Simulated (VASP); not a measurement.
# NiO (R-3m) in VASP: further runs, part 2 of 2

VASP 6.6.1.

## 3. Single point, PBE+U, collinear spin, antiferromagnetic start (9.60 Å³/atom)

This run uses another cell than the first one, of 9.60 Å³/atom.

Contents of INCAR:

```
PREC = Accurate
ENCUT = 520
EDIFF = 1E-6
ISMEAR = 0
SIGMA = 0.05
LREAL = False
LASPH = True
NELM = 150
ALGO = Normal
ISIF = 2
LWAVE = False
LCHARG = True
ISPIN = 2
MAGMOM = 1.85 -1.85 0 0
LORBIT = 11
LMAXMIX = 4
LDAU = True
LDAUTYPE = 2
LDAUL = 2 -1
LDAUU = 6.2 0
LDAUJ = 0 0
LDAUPRINT = 1
GGA = PE
LELF = True
LVHAR = True
NBANDS = 28
```

Contents of KPOINTS:

```
Automatic mesh
0
Gamma
  10 10 5
```

Contents of POSCAR:

```
NiO
1.0
    0.0000000000      2.1261674825      2.1261674825
    2.1261674825      0.0000000000      2.1261674825
    4.2493462858      4.2493462858      0.0029886792
Ni O
2 2
Direct
    0.0000000000      0.0000000000      0.0000000000
    0.0000000000      0.0000000000      0.5000000000
    0.5000000045      0.5000000045      0.2499999932
    0.4999999955      0.4999999955      0.7500000068
```

Potentials or basis: VASP PAW PBE potentials, release 64 (Ni, O).

On the command line:

```bash
> cat potpaw_PBE.64/Ni/POTCAR potpaw_PBE.64/O/POTCAR > POTCAR
> mpirun -np 1 vasp_std > vasp.out
```

OUTCAR:

```text
PREC = Accurate
   ENCUT = 520
   EDIFF = 1E-6
   ISMEAR = 0
   LREAL = False
   LASPH = True
   NELM = 150
   ISIF = 2
   ISPIN = 2
   LORBIT = 11
   GGA = PE

 ion  position               nearest neighbor table
   1  0.000  0.000  0.000-   3 2.13   3 2.13   4 2.13   4 2.13   3 2.13   4 2.13   2 3.00   2 3.00
                             2 3.00   2 3.00   2 3.00   2 3.00
   2  0.000  0.000  0.500-   3 2.13   4 2.13   3 2.13   4 2.13   4 2.13   3 2.13   1 3.00   1 3.00
                             1 3.00   1 3.00   1 3.00   1 3.00
   3  0.500  0.500  0.250-   1 2.13   1 2.13   1 2.13   2 2.13   2 2.13   2 2.13
   4  0.500  0.500  0.750-   1 2.13   1 2.13   1 2.13   2 2.13   2 2.13   2 2.13

  LATTYP: Found a trigonal (rhomboedric) cell.
 ALAT       =     5.2031452332
 COS(alpha) =     0.8330205421

  Lattice vectors:

 A1 = (   4.2493462858,   2.1231788033,  -2.1231788033)
 A2 = (   2.1231788033,   2.1231788033,  -4.2493462858)
 A3 = (   2.1231788033,   4.2493462858,  -2.1231788033)

Analysis of symmetry for initial positions (statically):
=====================================================================
 Subroutine PRICEL returns following result:

  LATTYP: Found a trigonal (rhomboedric) cell.
 ALAT       =     3.0047419459
 COS(alpha) =     0.4992965497
[... 12 lines left out ...]
 Subroutine GETGRP returns: Found 12 space group operations
 (whereof 12 operations were pure point group operations)
 out of a pool of 12 trial point group operations.

The static configuration has the point symmetry D_3d.

Analysis of symmetry for dynamics (positions and initial velocities):
[... 255 lines left out ...]
  o =  1.0242  v =  0.0000  0.0000  0.0000  0.0000  0.0000  0.0000  0.0003  0.0000 -0.0003  1.0000      0.0000  0.0000  0.0000  0.0000  0.0000  0.0000  0.0000  0.0000  0.0000  0.0000
  o =  1.0242  v =  0.0000  0.0000  0.0000  0.0000  0.0000 -0.0004 -0.0002  1.0000 -0.0002 -0.0000      0.0000  0.0000  0.0000  0.0000  0.0000  0.0000  0.0000  0.0000  0.0000  0.0000

 number of electron      32.0000030 magnetization       0.0000000

 Free energy of the ion-electron system (eV)
  ---------------------------------------------------
  ext. energy  EPLUGINS =         0.00000000
  ---------------------------------------------------
  free energy    TOTEN  =       -20.43402549 eV

  energy without entropy =      -20.43402549  energy(sigma->0) =      -20.43402549

 E-fermi :   5.8341     XC(G=0): -12.3382

 val. band max:        5.5994467672   @ k =   0.0000   0.0000   0.4000
 cond. band min:       8.6726856378   @ k =   0.0000   0.0000   0.0000
 fundamental gap:      3.0732388706
 Fermi energy:         5.8341179284

 spin component 1

 k-point     1 :       0.0000    0.0000    0.0000
  band No.  band energies     occupation
      1     -12.2165      1.00000
      2     -10.9143      1.00000
      3      -0.9622      1.00000
      4      -0.4521      1.00000
      5      -0.4520      1.00000
      6       1.3822      1.00000
[... 1481 lines left out ...]
     27      23.4774      0.00000
     28      26.8439      0.00000

 [... further k-points ...]
[... 5 lines left out ...]
  --------------------------------------------------------------------------------------
  -------------------------------------------------------------------------------------
  Total       -1.9140637     -1.9140637     -1.9140637      0.0033971     -0.0033971     -0.0033971
  in kB      -79.8495841    -79.8495841    -79.8495841      0.1417174     -0.1417174     -0.1417174
  external PRESSURE =     -79.8495841 kB  Pullay stress =       0.0000000 kB

 VOLUME and BASIS-vectors are now :
 -----------------------------------------------------------------------------
  energy-cutoff  :      520.00
  volume of cell :       38.41
      direct lattice vectors                 reciprocal lattice vectors
     0.000000000  2.126167483  2.126167483    -0.235247645  0.235082189  0.235247645
     2.126167483  0.000000000  2.126167483     0.235082189 -0.235247645  0.235247645
     4.249346286  4.249346286  0.002988679     0.117706551  0.117706551 -0.117706551

 POSITION                                       TOTAL-FORCE (eV/Angst)
 -----------------------------------------------------------------------------------
      0.00000      0.00000      0.00000        -0.000000     -0.000000      0.000000
      2.12467      2.12467      0.00149         0.000000      0.000000      0.000000
      2.12542      2.12542      2.12691        -0.000000     -0.000000     -0.000000
      4.25009      4.25009      2.12841        -0.000000     -0.000000      0.000000
 -----------------------------------------------------------------------------------
    total drift:                               -0.000000     -0.000000      0.000000

  FREE ENERGIE OF THE ION-ELECTRON SYSTEM (eV)
  ---------------------------------------------------
  free  energy   TOTEN  =       -20.4340254883 eV

  energy  without entropy=      -20.4340254883  energy(sigma->0) =      -20.43402549

 total charge

# of ion       s       p       d       tot
------------------------------------------
    1        0.327   0.384   8.199   8.909
    2        0.327   0.384   8.199   8.909
    3        1.550   3.446   0.000   4.996
    4        1.550   3.446   0.000   4.996
--------------------------------------------------
tot          3.754   7.659  16.397  27.810

 magnetization (x)

# of ion       s       p       d       tot
------------------------------------------
    1       -0.001  -0.004   1.764   1.759
    2        0.001   0.004  -1.764  -1.759
    3        0.000   0.000   0.000   0.000
    4        0.000   0.000   0.000   0.000
--------------------------------------------------
tot          0.000   0.000   0.000   0.000
```

OSZICAR:

```text
N       E                     dE             d eps       ncg     rms          rms(c)
DAV:   1     0.260021879262E+03    0.26002E+03   -0.14717E+04  6760   0.150E+03
DAV:   2     0.887559500557E+01   -0.25115E+03   -0.22399E+03  6604   0.334E+02
DAV:   3    -0.187417560461E+02   -0.27617E+02   -0.26161E+02  7252   0.121E+02
DAV:   4    -0.192897112292E+02   -0.54796E+00   -0.54616E+00  6924   0.173E+01
DAV:   5    -0.192991134345E+02   -0.94022E-02   -0.94011E-02  7792   0.222E+00    0.204E+01
DAV:   6    -0.187641112794E+02    0.53500E+00   -0.15844E+01  8992   0.952E+01    0.235E+01
DAV:   7    -0.200213959711E+02   -0.12573E+01   -0.39690E+00  7596   0.343E+01    0.117E+01
DAV:   8    -0.202403572658E+02   -0.21896E+00   -0.80409E-01  8512   0.155E+01    0.823E+00
DAV:   9    -0.204228599514E+02   -0.18250E+00   -0.15198E-01  7344   0.116E+01    0.167E+00
DAV:  10    -0.204304519805E+02   -0.75920E-02   -0.59200E-02  8476   0.440E+00    0.372E-01
DAV:  11    -0.204333915406E+02   -0.29396E-02   -0.24858E-02  6808   0.121E+00    0.149E-01
DAV:  12    -0.204337985045E+02   -0.40696E-03   -0.19472E-04 10040   0.189E-01    0.940E-02
DAV:  13    -0.204339706224E+02   -0.17212E-03   -0.16915E-04  8080   0.345E-01    0.354E-02
DAV:  14    -0.204340126522E+02   -0.42030E-04   -0.73326E-05  8396   0.171E-01    0.138E-02
DAV:  15    -0.204340203785E+02   -0.77263E-05   -0.18387E-05  8500   0.621E-02    0.115E-02
DAV:  16    -0.204340246666E+02   -0.42881E-05   -0.57604E-06  8684   0.575E-02    0.492E-03
DAV:  17    -0.204340254883E+02   -0.82171E-06   -0.22114E-06  7536   0.232E-02
   1 F= -.20434025E+02 E0= -.20434025E+02  d E =-.611481E-13  mag=     0.0000
```

stdout:

```text
POSCAR found type information on POSCAR NiO
 POSCAR found :  2 types and       4 ions
 scaLAPACK will be used
 LDA part: xc-table for (Slater+PW92), standard interpolation
 POSCAR, INCAR and KPOINTS ok, starting setup
 FFT: planning ... GRIDC
 FFT: planning ... GRID_SOFT
 FFT: planning ... GRID
 WAVECAR not read
 entering main loop
```

Run time: 65 s. Hardware: 1 thread of Intel Xeon 6975P-C (Granite Rapids), shared host; peak memory 0.24 GiB.

Results:

- Free energy: -20.4340 eV
- Pressure: -8.0 GPa
- Band gap on the k mesh: 3.07 eV
- Net moment: 0.00 μB per cell
- Site moments: Ni +1.76, -1.76; O +0.00 μB
- Valence electrons inside the program's atomic spheres: Ni 8.91; O 5.00

Levels at points of the mesh, in eV from the valence-band top:
Spin up:
```
           k point  band 13  band 14  band 15  band 16  band 17  band 18  band 19  band 20
(0.00, 0.00, 0.00)    -0.67    -0.64    -0.64    -0.63     3.07     4.27     4.28     7.18
(0.50, 0.00, 0.00)    -1.94    -1.93    -0.59    -0.49     4.44     4.57     7.19     7.52
```
Spin down:
```csv
k point,band 14,band 15,band 16,band 17,band 18,band 19
"(0.00, 0.00, 0.00)",-0.64,-0.64,-0.63,3.07,4.27,4.28
"(0.50, 0.00, 0.00)",-1.93,-0.59,-0.49,4.44,4.57,7.19
```

Eigenvalues of the final occupation matrices:
```
    site  spin  trace               eigenvalues
site 1 d     1   4.99  0.98 0.98 0.98 1.02 1.02
site 1 d     2   3.23  0.14 0.14 0.98 0.98 0.98
site 2 d     1   3.23  0.14 0.14 0.98 0.98 0.98
site 2 d     2   4.99  0.98 0.98 0.98 1.02 1.02
```

Caveat: the cell stands under tension. The state reached can hang on the start; a lower one may exist.

## 4. Single point, PBEsol+U, collinear spin, antiferromagnetic start

This run uses another cell than the first one, of 9.60 Å³/atom.

Contents of INCAR:

```
  PREC = Accurate
  ENCUT = 520
  EDIFF = 1E-7
  ISMEAR = 0
  SIGMA = 0.05
  LREAL = F
  LASPH = T
  NELM = 150
  ALGO = Normal
  ISIF = 2
  LWAVE = F
  LCHARG = F
  ISPIN = 2
  MAGMOM = 2 -2 0 0
  LORBIT = 11
  LMAXMIX = 4
  LDAU = T
  LDAUTYPE = 2
  LDAUL = 2 -1
  LDAUU = 6.2 0
  LDAUJ = 0 0
  LDAUPRINT = 1
  GGA = PS
  NBANDS = 28
```

KPOINTS is that of step 3.

POSCAR is that of step 3.

On the command line:

```bash
> cat potpaw_PBE.64/Ni/POTCAR potpaw_PBE.64/O/POTCAR > POTCAR
> mpirun -np 1 vasp_std > vasp.out
```

Run time: 66 s. Hardware: 1 thread of Intel Xeon 6975P-C (Granite Rapids), shared host; peak memory 0.24 GiB.

Results (log left out):

* Free energy: -21.9553 eV
* Pressure: -17.4 GPa
* Band gap on the k mesh: 2.99 eV
* Net moment: 0.00 μB per cell
* Site moments: Ni +1.74, -1.74; O +0.00 μB
* Valence electrons inside the program's atomic spheres: Ni 8.93; O 4.96

Levels at points of the mesh, in eV from the valence-band top:
Spin up:
```
           k point  band 13  band 14  band 15  band 16  band 17  band 18  band 19  band 20
(0.00, 0.00, 0.00)    -0.69    -0.67    -0.67    -0.65     2.99     4.11     4.11     7.03
(0.50, 0.00, 0.00)    -1.97    -1.89    -0.61    -0.50     4.27     4.40     7.04     7.42
```
Spin down:
| k point | band 12 | band 13 | band 14 | band 15 | band 16 | band 17 | band 18 | band 19 | band 20 | band 21 |
| --- | --- | --- | --- | --- | --- | --- | --- | --- | --- | --- |
| (0.00, 0.00, 0.00) | -0.69 | -0.69 | -0.67 | -0.67 | -0.65 | 2.99 | 4.11 | 4.11 | 7.03 | 11.27 |
| (0.50, 0.00, 0.00) | -1.98 | -1.97 | -1.89 | -0.61 | -0.50 | 4.27 | 4.40 | 7.04 | 7.42 | 11.26 |

Eigenvalues of the final occupation matrices:
```tsv
site	spin	trace	eigenvalues
site 1 d	1	4.99	0.98 0.98 0.98 1.02 1.02
site 1 d	2	3.24	0.15 0.15 0.98 0.98 0.98
site 2 d	1	3.24	0.15 0.15 0.98 0.98 0.98
site 2 d	2	4.99	0.98 0.98 0.98 1.02 1.02
```

Caveat: the cell stands under tension; the PAW data sets were made with another functional, which shifts forces and pressure a little. A k mesh can miss the band edges.

## 5. Overview

| level | cell | gap on the mesh (eV) | pressure (GPa) | moment (μB) |
| --- | --- | --- | --- | --- |
| PBE+U | a = 2.987, b = 2.987, c = 5.969 Å, angles 60.0°, 4 atoms | 3.22 | -4.9 | 0.00 |
| PBE+U | a = 3.007, b = 3.007, c = 6.009 Å, angles 60.0°, 4 atoms | 3.07 | -8.0 | 0.00 |
| PBEsol+U | a = 3.007, b = 3.007, c = 6.009 Å, angles 60.0°, 4 atoms | 2.99 | -17.4 | 0.00 |

Alike in all rows: task single point; potentials or basis VASP PAW PBE potentials, release 64 (Ni, O); spin collinear, antiferromagnetic start; Ni d U = 6.2 eV; k mesh 10 × 10 × 5; cutoff (eV) 520; smearing gaussian 0.05 eV.

Caveats: the cell stands under tension; the PAW data sets were made with another functional, which shifts forces and pressure a little (at least some runs).

Total energies depend on the potentials used, so only differences within one code and one set of settings carry meaning.
